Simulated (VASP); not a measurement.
# Ti in VASP: single point with LDA

Aim: the single point of Ti with LDA.

All numbers are computed with VASP 6.6.1; they aren't measurements. Logs are shortened: lines on timing, memory, paths and dates and some standing lists are left out, and cuts for length are marked.

### 1 The cell of the first run

The cell holds a single atom in a box, 1 atom: a = 14.000 Å, b = 14.400 Å, c = 14.800 Å, α = 90.00°, β = 90.00°, γ = 90.00°.

### 2 Single point, LDA, collinear spin

The input, INCAR:

```
SYSTEM = Ti
PREC = Accurate
ENCUT = 400
EDIFF = 1E-6
ISMEAR = -1
SIGMA = 0.01
LREAL = .FALSE.
LASPH = .TRUE.
NELM = 200
ALGO = Normal
ISIF = 2
LWAVE = .FALSE.
LCHARG = .FALSE.
ISPIN = 2
MAGMOM = 2
LORBIT = 11
LMAXMIX = 4
GGA = CA
NBANDS = 16
ISYM = 0
GGA_COMPAT = .FALSE.
```

The input, KPOINTS:

```
regular mesh
0
G
  1 1 1
  0 0 0
```

The input, POSCAR:

```
Ti
1.0
   14.0000000000      0.0000000000      0.0000000000
    0.0000000000     14.4000000000      0.0000000000
    0.0000000000      0.0000000000     14.8000000000
Ti
1
Direct
    0.5000000000      0.5000000000      0.5000000000
```

Potentials or basis: VASP PAW LDA potentials, release 64 (Ti_sv).

On the command line:

```
$ cat potpaw_LDA.64/Ti_sv/POTCAR > POTCAR
$ mpirun -np 1 vasp_gam > vasp.out
```

OUTCAR:

```text
SYSTEM = Ti
   PREC = Accurate
   ENCUT = 400
   EDIFF = 1E-6
   ISMEAR = -1
   LREAL = .FALSE.
   LASPH = .TRUE.
   NELM = 200
   ISIF = 2
   ISPIN = 2
   LORBIT = 11
   GGA = CA
   ISYM = 0

 ion  position               nearest neighbor table
   1  0.500  0.500  0.500-

IMPORTANT INFORMATION: All symmetrisations will be switched off!
NOSYMM: (Re-)initialisation of all symmetry stuff for point group C_1.

----------------------------------------------------------------------------------------

                                     Primitive cell

  volume of cell :    2983.6800

  direct lattice vectors                    reciprocal lattice vectors
    14.000000000  0.000000000  0.000000000     0.071428571  0.000000000  0.000000000
     0.000000000 14.400000000  0.000000000     0.000000000  0.069444444  0.000000000
     0.000000000  0.000000000 14.800000000     0.000000000  0.000000000  0.067567568

  length of vectors
    14.000000000 14.400000000 14.800000000     0.071428571  0.069444444  0.067567568

  position of ions in fractional coordinates (direct lattice)
     0.500000000  0.500000000  0.500000000

  ion indices of the primitive-cell ions
   primitive index   ion index
                 1           1

----------------------------------------------------------------------------------------

 KPOINTS: regular mesh

Automatic generation of k-mesh.
 Grid dimensions read from file:
 generate k-points for:    1    1    1

 Generating k-lattice:

  Cartesian coordinates                     Fractional coordinates (reciprocal lattice)
     0.071428571  0.000000000  0.000000000     1.000000000  0.000000000  0.000000000
     0.000000000  0.069444444  0.000000000     0.000000000  1.000000000  0.000000000
     0.000000000  0.000000000  0.067567568     0.000000000  0.000000000  1.000000000

  Length of vectors
     0.071428571  0.069444444  0.067567568

  Shift w.r.t. Gamma in fractional coordinates (k-lattice)
     0.000000000  0.000000000  0.000000000

 Subroutine IBZKPT returns following result:
 ===========================================

 Found      1 irreducible k-points:

 Following reciprocal coordinates:
            Coordinates               Weight
  0.000000  0.000000  0.000000      1.000000
   k-points           NKPTS =      1   k-points in BZ     NKDIM =      1   number of bands    NBANDS=     16
   number of dos      NEDOS =    301   number of ions     NIONS =      1
   total plane-waves  NPLWV = 903168
   dimension x,y,z NGX =    96 NGY =   96 NGZ =   98
   dimension x,y,z NGXF=   192 NGYF=  192 NGZF=  196
   ions per type =               1
   NGX,Y,Z   is equivalent  to a cutoff of  11.40, 11.08, 11.01 a.u.
   NGXF,Y,Z  is equivalent  to a cutoff of  22.80, 22.17, 22.02 a.u.
 SYSTEM =  Ti
   PREC   = accura    normal or accurate (medium, high low for compatibility)
   ISTART =      0    job   : 0-new  1-cont  2-samecut
   ICHARG =      2    charge: 1-file 2-atom 10-const
   ISPIN  =      2    spin polarized calculation?
   LNONCOLLINEAR =      F non collinear calculations
   LSORBIT =      F    spin-orbit coupling
   LASPH  =      T    aspherical Exc in radial PAW
   ENCUT  =  400.0 eV  29.40 Ry    5.42 a.u.  22.83 23.48 24.14*2*pi/ulx,y,z
   NELM   =    200;   NELMIN=  2; NELMDL= -5     # of ELM steps
   EDIFF  = 0.1E-05   stopping-criterion for ELM
   LREAL  =      F    real-space projection
   EDIFFG = 0.1E-04   stopping-criterion for IOM
   NSW    =      0    number of steps for IOM
   IBRION =     -1    ionic relax: 0-MD 1-quasi-New 2-CG
   NFREE  =      0    steps in history (QN), initial steepest desc. (CG)
   ISIF   =      2    stress and relaxation
   ISYM   =      0    0-nonsym 1-usesym 2-fastsym
   POTIM  = 0.5000    time-step for ionic-motion
   TEBEG  =    0.0;   TEEND  =   0.0 temperature during run
   PSTRESS=    0.0 pullay stress
   NELECT =      12.0000    total number of electrons
   NUPDOWN=      -1.0000    fix difference up-down
   EMIN   =  10.00;   EMAX   =-10.00  energy-range for DOS
   EFERMI =   0.00;   METHOD = LEGACY
   ISMEAR =    -1;   SIGMA  =   0.01  broadening in eV -4-tet -1-fermi 0-gaus
   EFERMI_NEDOS =   21; number of points for ismear=-14 and -15
   IALGO  =     38    algorithm
   IMIX   =      4    mixing-type and parameters
     AMIX     =   0.40;   BMIX     =  1.00
     AMIX_MAG =   1.60;   BMIX_MAG =  1.00
  volume/ion in A,a.u.               =    2983.68     20134.87
  Fermi-wavevector in a.u.,A,eV,Ry     =   0.260346  0.491983  0.922205  0.067780
  Thomas-Fermi vector in A             =   1.088001
   LORBIT       =     11    0 simple, 1 ext, 2 COOP (PROOUT), +10 PAW based schemes
   GGA     = CA    functional components
   LHFCALC =     F    Hartree Fock is set to
   AEXX    =    0.0000 exact exchange contribution
   IVDW    =     0    specifies the selected vdW correction
   LEPSILON=     F    determine dielectric tensor
   LRPA    =     F    only Hartree local field effects (RPA)
 spin polarized calculation
  energy-cutoff  :      400.00
  volume of cell :     2983.68
 maximum number of plane-waves:     27122
 NGX is ok and might be reduce to    90

 number of electron      11.9999995 magnetization       3.0419903

 Free energy of the ion-electron system (eV)
  ---------------------------------------------------
  ext. energy  EPLUGINS =         0.00000000
  ---------------------------------------------------
  free energy    TOTEN  =        -1.97578270 eV

  energy without entropy =       -1.94808580  energy(sigma->0) =       -1.96193425

 E-fermi :  -3.4554     XC(G=0):  -0.4705

 val. band max:       -3.4565984278   @ k =   0.0000   0.0000   0.0000
 cond. band min:      -3.4551822250   @ k =   0.0000   0.0000   0.0000
 fundamental gap:      0.0014162028
 Fermi energy:        -3.4553570045

 spin component 1

 k-point     1 :       0.0000    0.0000    0.0000
  band No.  band energies     occupation
      1     -60.6385      1.00000
      2     -37.3230      1.00000
      3     -37.3186      1.00000
      4     -37.3185      1.00000
      5      -4.3893      1.00000
      6      -3.6031      1.00000
[... 8 lines left out ...]
     15       0.5029      0.00000
     16       0.5126      0.00000
 Fermi energy:        -3.4553570045

 spin component 2

 k-point     1 :       0.0000    0.0000    0.0000
  band No.  band energies     occupation
      1     -58.7902      1.00000
      2     -35.4966      1.00000
      3     -35.4963      1.00000
      4     -35.4696      1.00000
      5      -3.4545      0.47901
      6      -2.0375      0.00000
[... 8 lines left out ...]
     15       0.5246      0.00000
     16       0.5429      0.00000

------------------------ aborting loop because EDIFF is reached ----------------------------------------

  FORCE on cell =-STRESS in cart. coord.  units (eV):
  Direction    XX          YY          ZZ          XY          YZ          ZX
  --------------------------------------------------------------------------------------
  -------------------------------------------------------------------------------------
  Total       -0.0928498     -0.0958771     -0.0940629      0.0003144      0.0048281      0.0034603
  in kB       -0.0498585     -0.0514841     -0.0505099      0.0001689      0.0025926      0.0018581
  external PRESSURE =      -0.0506175 kB  Pullay stress =       0.0000000 kB

 VOLUME and BASIS-vectors are now :
 -----------------------------------------------------------------------------
  energy-cutoff  :      400.00
  volume of cell :     2983.68
      direct lattice vectors                 reciprocal lattice vectors
    14.000000000  0.000000000  0.000000000     0.071428571  0.000000000  0.000000000
     0.000000000 14.400000000  0.000000000     0.000000000  0.069444444  0.000000000
     0.000000000  0.000000000 14.800000000     0.000000000  0.000000000  0.067567568

 POSITION                                       TOTAL-FORCE (eV/Angst)
 -----------------------------------------------------------------------------------
      7.00000      7.20000      7.40000        -0.000018      0.000041     -0.000107
 -----------------------------------------------------------------------------------
    total drift:                               -0.000018      0.000041     -0.000107

  FREE ENERGIE OF THE ION-ELECTRON SYSTEM (eV)
  ---------------------------------------------------
  free  energy   TOTEN  =        -1.9757826998 eV

  energy  without entropy=       -1.9480857970  energy(sigma->0) =       -1.96193425

 total charge

# of ion       s       p       d       tot
------------------------------------------
    1        2.248   5.913   1.991  10.152

 magnetization (x)

# of ion       s       p       d       tot
------------------------------------------
    1        0.113   0.000   1.991   2.104
```

stdout:

```text
POSCAR found type information on POSCAR Ti
 POSCAR found :  1 types and       1 ions
 scaLAPACK will be used
 LDA part: xc-table for (Slater(with rela. corr.)+CA(PZ))
 , standard interpolation
 POSCAR, INCAR and KPOINTS ok, starting setup
 FFT: planning ... GRIDC
 FFT: planning ... GRID_SOFT
 FFT: planning ... GRID
 WAVECAR not read
 entering main loop
```

Run time: 11 min. Hardware: 1 thread of Intel Xeon 8481C, shared host; peak memory 1.2 GiB.

Results:

```yaml
Free_energy: -1.9758 eV
Pressure: 0.0 GPa
Band_gap_on_the_k_mesh: 0.00 eV
Net_moment: 3.04 μB per cell
Site_moments: Ti +2.10 μB
Valence_electrons_inside_the_program's_atomic_spheres: Ti 10.15
```

Levels at points of the mesh, in eV from the valence-band top:
Spin up:
| k point | band 4 | band 5 | band 6 | band 7 | band 8 | band 9 | band 10 | band 11 | band 12 | band 13 |
| --- | --- | --- | --- | --- | --- | --- | --- | --- | --- | --- |
| (0.00, 0.00, 0.00) | -33.86 | -0.93 | -0.15 | 0.00 | 0.00 | 0.00 | 0.16 | 2.05 | 2.05 | 2.05 |
Spin down:
| k point | band 1 | band 2 | band 3 | band 4 | band 5 | band 6 | band 7 | band 8 |
| --- | --- | --- | --- | --- | --- | --- | --- | --- |
| (0.00, 0.00, 0.00) | -55.34 | -32.04 | -32.04 | -32.01 | 0.00 | 1.42 | 1.65 | 1.65 |
